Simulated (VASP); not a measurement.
# Te2Se (Pn-3m) in VASP: relaxation of cell and atoms with PBE

Aim: the relaxation of cell and atoms of Te2Se with PBE.

All numbers are computed with VASP 6.6.1; they aren't measurements. Logs are shortened: lines on timing, memory, paths and dates and some standing lists are left out, and cuts for length are marked.

## Step 1: The cell of the first run

The structure is cubic, space group Pn-3m (No. 224). The conventional cell has a = 5.922 Å, b = 5.922 Å, c = 5.922 Å, α = 90.00°, β = 90.00°, γ = 90.00°. Within 3.4 Å of Te (site symmetry -3m) lie 2 Se at 2.56 Å. Within 3.4 Å of Se (site symmetry -43m) lie 4 Te at 2.56 Å.

## Step 2: Relaxation of cell and atoms, PBE

Contents of INCAR:

```
SYSTEM = Te2Se
  ALGO = Normal
  EDIFF = 1E-7
  EDIFFG = -0.04
  ENCUT = 500
  GGA = PE
  GGA_COMPAT = .FALSE.
  IBRION = 2
  ISIF = 3
  ISMEAR = 0
  LASPH = .TRUE.
  LCHARG = .FALSE.
  LREAL = .FALSE.
  LWAVE = .FALSE.
  NELM = 120
  NELMIN = 4
  NSW = 90
  PREC = Accurate
  SIGMA = 0.1
```

Contents of KPOINTS:

```
k-points
0
G
  4 4 4
  0 0 0
```

Contents of POSCAR:

```
Te2Se
1.0
    5.9217729523      0.0000000000      0.0000000000
    0.0000000000      5.9217729523      0.0000000000
    0.0000000000      0.0000000000      5.9217729523
Te Se
4 2
Direct
    0.2500000000      0.2500000000      0.2500000000
    0.2500000000      0.7500000000      0.7500000000
    0.7500000000      0.7500000000      0.2500000000
    0.7500000000      0.2500000000      0.7500000000
    0.0000000000      0.0000000000      0.0000000000
    0.5000000000      0.5000000000      0.5000000000
```

Potentials or basis: VASP PAW PBE potentials, release 64 (Te, Se).

Run with:

```bash
> cat potpaw_PBE.64/Te/POTCAR potpaw_PBE.64/Se/POTCAR > POTCAR
> mpirun -np 1 vasp_std > vasp.out
```

OUTCAR:

```text
SYSTEM = Te2Se
   EDIFF = 1E-7
   EDIFFG = -0.04
   ENCUT = 500
   GGA = PE
   IBRION = 2
   ISIF = 3
   ISMEAR = 0
   LASPH = .TRUE.
   LREAL = .FALSE.
   NELM = 120
   NELMIN = 4
   NSW = 90
   PREC = Accurate

 ion  position               nearest neighbor table
   1  0.250  0.250  0.250-   5 2.56   6 2.56
   2  0.250  0.750  0.750-   5 2.56   6 2.56
   3  0.750  0.750  0.250-   5 2.56   6 2.56
   4  0.750  0.250  0.750-   5 2.56   6 2.56
   5  0.000  0.000  0.000-   1 2.56   2 2.56   3 2.56   4 2.56
   6  0.500  0.500  0.500-   1 2.56   2 2.56   3 2.56   4 2.56

  LATTYP: Found a simple cubic cell.
 ALAT       =     5.9217729523

  Lattice vectors:

 A1 = (   5.9217729523,   0.0000000000,   0.0000000000)
 A2 = (   0.0000000000,   5.9217729523,   0.0000000000)
 A3 = (   0.0000000000,   0.0000000000,   5.9217729523)

Analysis of symmetry for initial positions (statically):
=====================================================================
 Subroutine PRICEL returns:
 Original cell was already a primitive cell.

 Routine SETGRP: Setting up the symmetry group for a
 simple cubic supercell.

 Subroutine GETGRP returns: Found 48 space group operations
 (whereof 24 operations were pure point group operations)
 out of a pool of 48 trial point group operations.

The static configuration has the point symmetry T_d .
 The point group associated with its full space group is O_h .

Analysis of symmetry for dynamics (positions and initial velocities):
=====================================================================
 Subroutine PRICEL returns:
 Original cell was already a primitive cell.

 Routine SETGRP: Setting up the symmetry group for a
 simple cubic supercell.

 Subroutine GETGRP returns: Found 48 space group operations
 (whereof 24 operations were pure point group operations)
 out of a pool of 48 trial point group operations.

The dynamic configuration has the point symmetry T_d .
 The point group associated with its full space group is O_h .

 Subroutine INISYM returns: Found 48 space group operations
 (whereof 24 operations are pure point group operations),
 and found     1 'primitive' translations

----------------------------------------------------------------------------------------

                                     Primitive cell

  volume of cell :     207.6612

  direct lattice vectors                    reciprocal lattice vectors
     5.921772952  0.000000000  0.000000000     0.168868345  0.000000000  0.000000000
[... 69 lines left out ...]
 SYSTEM =  Te2Se
   PREC   = accura    normal or accurate (medium, high low for compatibility)
   ISTART =      0    job   : 0-new  1-cont  2-samecut
   ICHARG =      2    charge: 1-file 2-atom 10-const
   ISPIN  =      1    spin polarized calculation?
   LNONCOLLINEAR =      F non collinear calculations
   LSORBIT =      F    spin-orbit coupling
   LASPH  =      T    aspherical Exc in radial PAW
   ENCUT  =  500.0 eV  36.75 Ry    6.06 a.u.  10.80 10.80 10.80*2*pi/ulx,y,z
   NELM   =    120;   NELMIN=  4; NELMDL= -5     # of ELM steps
   EDIFF  = 0.1E-06   stopping-criterion for ELM
   LREAL  =      F    real-space projection
   EDIFFG = -.4E-01   stopping-criterion for IOM
   NSW    =     90    number of steps for IOM
   IBRION =      2    ionic relax: 0-MD 1-quasi-New 2-CG
   NFREE  =      1    steps in history (QN), initial steepest desc. (CG)
   ISIF   =      3    stress and relaxation
   ISYM   =      2    0-nonsym 1-usesym 2-fastsym
   POTIM  = 0.5000    time-step for ionic-motion
   TEBEG  =    0.0;   TEEND  =   0.0 temperature during run
   PSTRESS=    0.0 pullay stress
   NELECT =      36.0000    total number of electrons
   NUPDOWN=      -1.0000    fix difference up-down
   EMIN   =  10.00;   EMAX   =-10.00  energy-range for DOS
   EFERMI =   0.00;   METHOD = LEGACY
   ISMEAR =     0;   SIGMA  =   0.10  broadening in eV -4-tet -1-fermi 0-gaus
   EFERMI_NEDOS =   21; number of points for ismear=-14 and -15
   IALGO  =     38    algorithm
   IMIX   =      4    mixing-type and parameters
     AMIX     =   0.40;   BMIX     =  1.00
     AMIX_MAG =   1.60;   BMIX_MAG =  1.00
  volume/ion in A,a.u.               =      34.61       233.56
  Fermi-wavevector in a.u.,A,eV,Ry     =   0.912831  1.725001 11.337207  0.833261
  Thomas-Fermi vector in A             =   2.037273
   LORBIT       =      0    0 simple, 1 ext, 2 COOP (PROOUT), +10 PAW based schemes
   GGA     = PE    functional components
   LHFCALC =     F    Hartree Fock is set to
   AEXX    =    0.0000 exact exchange contribution
   IVDW    =     0    specifies the selected vdW correction
   LEPSILON=     F    determine dielectric tensor
   LRPA    =     F    only Hartree local field effects (RPA)
 conjugate gradient relaxation of ions
 non-spin polarized calculation
 Gauss-broadening in eV      SIGMA  =   0.10
  energy-cutoff  :      500.00
  volume of cell :      207.66
 maximum number of plane-waves:      5294
 NGX is ok and might be reduce to    48

--------------------------------------- Ionic step        1  -------------------------------------------

 number of electron      35.9999995 magnetization

 Free energy of the ion-electron system (eV)
  ---------------------------------------------------
  ext. energy  EPLUGINS =         0.00000000
  ---------------------------------------------------
  free energy    TOTEN  =       -16.22817570 eV

  energy without entropy =      -16.18359015  energy(sigma->0) =      -16.20588293

------------------------ aborting loop because EDIFF is reached ----------------------------------------

  FORCE on cell =-STRESS in cart. coord.  units (eV):
  Direction    XX          YY          ZZ          XY          YZ          ZX
  --------------------------------------------------------------------------------------
  -------------------------------------------------------------------------------------
  Total        8.8309591      8.8309591      8.8309591      0.0000000      0.0000000     -0.0000000
  in kB       68.1338922     68.1338922     68.1338922      0.0000000      0.0000000     -0.0000000
  external PRESSURE =      68.1338922 kB  Pullay stress =       0.0000000 kB
[... 67 lines left out ...]
--------------------------------------- Ionic step        3  -------------------------------------------

 number of electron      36.0000001 magnetization

 Free energy of the ion-electron system (eV)
  ---------------------------------------------------
  ext. energy  EPLUGINS =         0.00000000
  ---------------------------------------------------
  free energy    TOTEN  =       -16.87020380 eV

  energy without entropy =      -16.81878779  energy(sigma->0) =      -16.84449579

 E-fermi :   2.2451     XC(G=0):  -7.8732

 val. band max:        2.2266494967   @ k =   0.5000   0.5000   0.0000
 cond. band min:       2.2560488353   @ k =   0.5000   0.5000   0.2500
 fundamental gap:      0.0293993387
 Fermi energy:         2.2451168787

 k-point     1 :       0.0000    0.0000    0.0000
  band No.  band energies     occupation
      1     -11.9454      2.00000
      2     -11.3252      2.00000
      3      -8.1389      2.00000
      4      -8.1389      2.00000
      5      -8.1389      2.00000
      6      -6.4416      2.00000
[... 272 lines left out ...]
  FREE ENERGIE OF THE ION-ELECTRON SYSTEM (eV)
  ---------------------------------------------------
  free  energy   TOTEN  =       -16.8702037988 eV

  energy  without entropy=      -16.8187877898  energy(sigma->0) =      -16.84449579

 reached required accuracy - stopping structural energy minimisation
```

OSZICAR:

```text
N       E                     dE             d eps       ncg     rms          rms(c)
DAV:   1     0.193023677631E+03    0.19302E+03   -0.13203E+04   440   0.128E+03
DAV:   2    -0.623109929166E+00   -0.19365E+03   -0.19148E+03   616   0.194E+02
DAV:   3    -0.158953348888E+02   -0.15272E+02   -0.15040E+02   524   0.608E+01
[... 37 lines left out ...]
DAV:   9    -0.168702044085E+02    0.69150E-06   -0.12604E-06   564   0.639E-03    0.285E-02
DAV:  10    -0.168702032707E+02    0.11378E-05   -0.79601E-07   466   0.481E-03    0.797E-03
DAV:  11    -0.168702036123E+02   -0.34164E-06   -0.21820E-08   280   0.873E-04    0.251E-03
DAV:  12    -0.168702037439E+02   -0.13155E-06   -0.23477E-08   250   0.876E-04    0.188E-03
DAV:  13    -0.168702037988E+02   -0.54889E-07   -0.21782E-09   256   0.251E-04
   3 F= -.16870204E+02 E0= -.16844496E+02  d E =-.642028E+00
```

It took 4.2 min on 1 thread of Intel Xeon (Emerald Rapids), shared host; peak memory 0.34 GiB.

Results:

```
Free energy                           : -16.8702 eV
Relaxed volume                        : 40.37 Å³/atom
Relaxed cell                          : a = 6.234 Å, b = 6.234 Å, c = 6.234 Å, α = 90.00°, β = 90.00°, γ = 90.00°
Space group after relaxing (to 0.1 Å) : Pn-3m (No. 224)
Energy gained by relaxing             : 107.0 meV/atom
Ionic steps                           : 3
Pressure after relaxing               : 0.0 GPa
Band gap on the k mesh                : zero (bands 18 and 19 overlap by 0.26 eV)
```

Step by step:
| step | energy change (eV) | largest force (eV/Å) | pressure (GPa) | volume (Å³) |
| --- | --- | --- | --- | --- |
| 1 | 0.0000 | 0.0000 | 6.81 | 207.66 |
| 2 | -0.5859 | 0.0000 | -1.37 | 255.11 |
| 3 | -0.6420 | 0.0000 | 0.04 | 242.25 |

Final structure:
```
Te Se
1.0
     6.23382    0.00000    0.00000
     0.00000    6.23382    0.00000
     0.00000    0.00000    6.23382
Te Se
4 2
Direct
  0.25000 0.25000 0.25000
  0.25000 0.75000 0.75000
  0.75000 0.75000 0.25000
  0.75000 0.25000 0.75000
  0.00000 0.00000 0.00000
  0.50000 0.50000 0.50000
```

Caveat: the volume moved by over 15 % at a fixed basis, so the end points are rough; spin-orbit coupling is left out, which moves the levels of the heavy elements.

The gap in the log of VASP goes by the Fermi energy; the results here count the filled bands.